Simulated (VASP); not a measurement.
# ZnO5 (F-43m) in VASP: notebook, part 2 of 2

VASP 6.6.1. The steps go on from the part before.

### Step 4. Single point, PBE, collinear spin, ferromagnetic start

This run uses another cell than the first one, of 9.29 Å³/atom.

INCAR reads:

```
PREC = Accurate ; ENCUT = 520
EDIFF = 1E-6 ; ISMEAR = 0
SIGMA = 0.1 ; LREAL = F
LASPH = T ; NELM = 150
ALGO = Fast ; ISIF = 2
LWAVE = F ; LCHARG = T
ISPIN = 2 ; MAGMOM = 0 1.63 0.61 0.61 0.61 0.61
LORBIT = 11 ; GGA = PE
LELF = T ; LVHAR = T
NBANDS = 34
```

KPOINTS reads:

```
Automatic mesh
0
Gamma
  10 10 10
```

POSCAR reads:

```
ZnO5
1.0
    0.0000000000      3.0315566577      3.0315566577
    3.0315566577      0.0000000000      3.0315566577
    3.0315566577      3.0315566577      0.0000000000
Zn O
1 5
Direct
    0.0000000000      0.0000000000      0.0000000000
    0.7500000000      0.7500000000      0.7500000000
    0.3750227738      0.3750227738      0.8749316786
    0.3750227738      0.8749316786      0.3750227738
    0.3750227738      0.3750227738      0.3750227738
    0.8749316786      0.3750227738      0.3750227738
```

Potentials or basis: VASP PAW PBE potentials, release 64 (Zn, O).

Launch:

```sh
> cat potpaw_PBE.64/Zn/POTCAR potpaw_PBE.64/O/POTCAR > POTCAR
> mpirun -np 1 vasp_std > vasp.out
```

OUTCAR:

```text
PREC = Accurate
   ENCUT = 520
   EDIFF = 1E-6
   ISMEAR = 0
   LREAL = F
   LASPH = T
   NELM = 150
   ISIF = 2
   ISPIN = 2
   LORBIT = 11
   GGA = PE

 ion  position               nearest neighbor table
   1  0.000  0.000  0.000-
   2  0.750  0.750  0.750-
   3  0.375  0.375  0.875-
   4  0.375  0.875  0.375-
   5  0.375  0.375  0.375-
   6  0.875  0.375  0.375-

  LATTYP: Found a face centered cubic cell.
 ALAT       =     6.0631133154

  Lattice vectors:
[... 1964 lines left out ...]
     3.031556658  3.031556658  0.000000000     0.164931768  0.164931768 -0.164931768

 POSITION                                       TOTAL-FORCE (eV/Angst)
 -----------------------------------------------------------------------------------
      0.00000      0.00000      0.00000        -0.000000     -0.000000     -0.000000
      4.54733      4.54733      4.54733        -0.000000     -0.000000     -0.000000
      3.78931      3.78931      2.27381        -0.002350     -0.002350      0.002350
      3.78931      2.27381      3.78931        -0.002350      0.002350     -0.002350
      2.27381      2.27381      2.27381         0.002350      0.002350      0.002350
      2.27381      3.78931      3.78931         0.002350     -0.002350     -0.002350
 -----------------------------------------------------------------------------------
    total drift:                               -0.000001     -0.000001      0.000000

  FREE ENERGIE OF THE ION-ELECTRON SYSTEM (eV)
  ---------------------------------------------------
  free  energy   TOTEN  =       -17.6871417253 eV

  energy  without entropy=      -17.6761031831  energy(sigma->0) =      -17.68162245

 total charge

# of ion       s       p       d       tot
------------------------------------------
    1        0.293   0.193   9.840  10.326
    2        1.628   3.039   0.000   4.667
    3        1.654   3.005   0.000   4.659
    4        1.654   3.005   0.000   4.659
    5        1.654   3.005   0.000   4.659
    6        1.654   3.005   0.000   4.659
--------------------------------------------------
tot          8.536  15.251   9.840  33.628

 magnetization (x)

# of ion       s       p       d       tot
------------------------------------------
    1       -0.051  -0.019   0.017  -0.054
    2        0.012   1.253   0.000   1.265
    3        0.004   0.524   0.000   0.529
    4        0.004   0.524   0.000   0.529
    5        0.004   0.524   0.000   0.529
    6        0.004   0.524   0.000   0.529
--------------------------------------------------
tot         -0.021   3.332   0.017   3.327
```

OSZICAR:

```text
N       E                     dE             d eps       ncg     rms          rms(c)
DAV:   1     0.369729625544E+03    0.36973E+03   -0.21192E+04  6530   0.152E+03
DAV:   2     0.174819643741E+02   -0.35225E+03   -0.32671E+03  7122   0.379E+02
DAV:   3    -0.179895730686E+02   -0.35472E+02   -0.33604E+02  6866   0.115E+02
DAV:   4    -0.186303997921E+02   -0.64083E+00   -0.63917E+00  7888   0.170E+01
DAV:   5    -0.186335845377E+02   -0.31847E-02   -0.31841E-02  7534   0.125E+00    0.711E+00
RMM:   6    -0.178753150684E+02    0.75827E+00   -0.11373E+00  6942   0.644E+00    0.553E+00
RMM:   7    -0.178458003039E+02    0.29515E-01   -0.35403E-01  7158   0.391E+00    0.507E+00
RMM:   8    -0.176970940174E+02    0.14871E+00   -0.91245E-02  7376   0.200E+00    0.129E+00
RMM:   9    -0.176847873313E+02    0.12307E-01   -0.24412E-02  7360   0.111E+00    0.467E-01
RMM:  10    -0.176859354116E+02   -0.11481E-02   -0.58085E-03  7421   0.596E-01    0.157E-01
RMM:  11    -0.176869577649E+02   -0.10224E-02   -0.10516E-03  7570   0.257E-01    0.754E-02
RMM:  12    -0.176871151994E+02   -0.15743E-03   -0.10050E-04  7941   0.799E-02    0.422E-02
RMM:  13    -0.176871409767E+02   -0.25777E-04   -0.26235E-05  7745   0.357E-02    0.108E-02
RMM:  14    -0.176871417253E+02   -0.74861E-06   -0.69016E-06  7463   0.173E-02
   1 F= -.17687142E+02 E0= -.17681622E+02  d E =-.110385E-01  mag=     3.7943
```

Run time: 4.4 min. Hardware: 1 thread of Oxide Virtual Turin-like, shared host; peak memory 0.25 GiB.

What came out:

```yaml
Free_energy: -17.6871 eV
Pressure: -0.1 GPa
Largest_force: 0.004 eV/Å
Net_moment: 3.79 μB per cell
Site_moments: Zn -0.05; O +1.26, +0.53 (each value once) μB
Valence_electrons_inside_the_program's_atomic_spheres: Zn 10.33; O 4.67, 4.66 (each value once)
```

Forces on the atoms (eV/Å):
```
Zn   0.000  0.000  0.000
O    0.000  0.000  0.000
O   -0.002 -0.002  0.002
O   -0.002  0.002 -0.002
O    0.002  0.002  0.002
O    0.002 -0.002 -0.002
```

### Step 5. The runs side by side

```csv
spin,cell,k mesh,cutoff (eV),gap on the mesh (eV),pressure (GPa),moment (μB),largest force (eV/Å)
off,"a = 4.303 Å, angles 60.0°, 6 atoms, atomic positions A",6 × 6 × 6,600,none,-6.0,-,0.01
"collinear, ferromagnetic start","a = 4.303 Å, angles 60.0°, 6 atoms, atomic positions A",6 × 6 × 6,520,none,-1.3,3.72,0.08
"collinear, ferromagnetic start","a = 4.287 Å, angles 60.0°, 6 atoms, atomic positions B",10 × 10 × 10,520,none,-0.1,3.79,-
```

Alike in all rows: task single point; level PBE; potentials or basis VASP PAW PBE potentials, release 64 (Zn, O); smearing gaussian 0.1 eV.

Caveats: the cell stands under tension (at least some runs); semilocal functionals underestimate gaps, and a narrow one can read as zero (at least some runs).

Total energies depend on the potentials used, so only differences within one code and one set of settings carry meaning.
